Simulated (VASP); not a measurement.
The system is Mn3PdN.

```xyz
5
Lattice="3.9790 0.0000 0.0000 0.0000 3.9790 0.0000 0.0000 0.0000 3.9790" Properties=species:S:1:pos:R:3 pbc="T T T"
Mn    0.0000    1.9895    1.9895
Mn    1.9895    0.0000    1.9895
Mn    1.9895    1.9895    0.0000
Pd    0.0000    0.0000    0.0000
N     1.9895    1.9895    1.9895
```

Program: VASP 6.6.1. Alike in all runs: task single point; level LDA+U; potentials or basis VASP PAW LDA potentials, release 64 (Mn_pv, Pd, N); spin collinear, ferromagnetic start; cell as given; k mesh 5 × 5 × 5; cutoff (eV) 600; smearing fermi-dirac 0.15 eV.

**Question.** Order these runs on this cell by their pressure, lowest first.
A. U Mn d U = 5.0 eV
B. U Mn d U = 7.0 eV
C. U Mn d U = 3.0 eV
D. U Mn d U = 1.0 eV

**Answer.** D (-13.4 GPa), C (-2.6 GPa), A (4.8 GPa), B (14.4 GPa).

Caveats: the run started ferromagnetic, and an antiferromagnetic order may lie lower in energy; the cell stands under pressure (at least some runs); the cell stands under tension (at least some runs).

Time and hardware: 4 timed runs behind this (LDA+U single point; inputs of 5 atoms) took 45 to 53 s of wall time each, on one MPI rank of Intel Xeon 8481C. Launch command: `mpirun -np 1 vasp_std > vasp.out`. The hosts were shared, so the times are rough.
